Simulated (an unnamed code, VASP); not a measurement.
# Al in VASP and in the unnamed code

The input INCAR:

```
SYSTEM = Al
  PREC = Accurate
  ENCUT = 520
  EDIFF = 1E-7
  ISMEAR = 0
  SIGMA = 0.1
  LREAL = .FALSE.
  LASPH = .TRUE.
  NELM = 60
  ALGO = Normal
  ISIF = 2
  LWAVE = .FALSE.
  LCHARG = .FALSE.
  GGA = CA
  NBANDS = 8
```

KPOINTS

```
Automatic mesh
0
G
  14 14 14
  0 0 0
```

File POSCAR:

```
Al
1.0
    0.0000000000      1.9916090303      1.9916090303
    1.9916090303      0.0000000000      1.9916090303
    1.9916090303      1.9916090303      0.0000000000
Al
1
Direct
    0.0000000000      0.0000000000      0.0000000000
```

Input for the unnamed code:

```yaml
crystal:
  lattice:
    - [0.0, 1.9916090303, 1.9916090303]
    - [1.9916090303, 0.0, 1.9916090303]
    - [1.9916090303, 1.9916090303, 0.0]
  atoms:
    - { symbol: Al, position: [0.0, 0.0, 0.0] }
hamiltonian:
  xc: lda
  pseudopotentials:
    kind: paw
    paw:
      Al: "pseudopotentials/Al.paw"
basis:
  ecutwfc: 420
  fft_grid_basis: typed
kpoints:
  mp_grid: { grid: [14, 14, 14], shift: [0, 0, 0] }
magnetization:
  spin_polarized: false
scf:
  occupations: { method: gaussian, width: 0.1 }
  lower_state_search: "off"
output:
  stress: true
```

Alike in both runs: task single point; functional LDA; k mesh 14 × 14 × 14; occupations gaussian, width 0.1 eV; no spin polarisation.

|  | VASP | unnamed code |
| --- | --- | --- |
| version | VASP 6.6.1 | unnamed code |
| potentials or method | VASP PAW LDA potentials, release 64 (Al), cutoff 520 eV | plane waves (420 eV) with PAW, scalar-relativistic |
| valence electrons in the cell | 3 | 3 |

```tsv
	VASP	unnamed code	unnamed code less VASP
pressure (GPa)	-0.2	-0.2	-0.07
```

LDA's correlation is that of Perdew and Zunger in VASP and of Perdew and Wang (1992) in the unnamed code.

Time and hardware:

- unnamed code: 0.47 s of wall time on 2 threads of an Arm Neoverse V1, started by `dft run input.yaml --threads 2 --pin off --max-ram 5120MiB --backend cpu --events-out ev --progress --plain --runs-dir out`.

Each time is that of a single run on a host shared with other jobs, which can slow it. A time includes anything else that the run computed. The unnamed code was a development build.
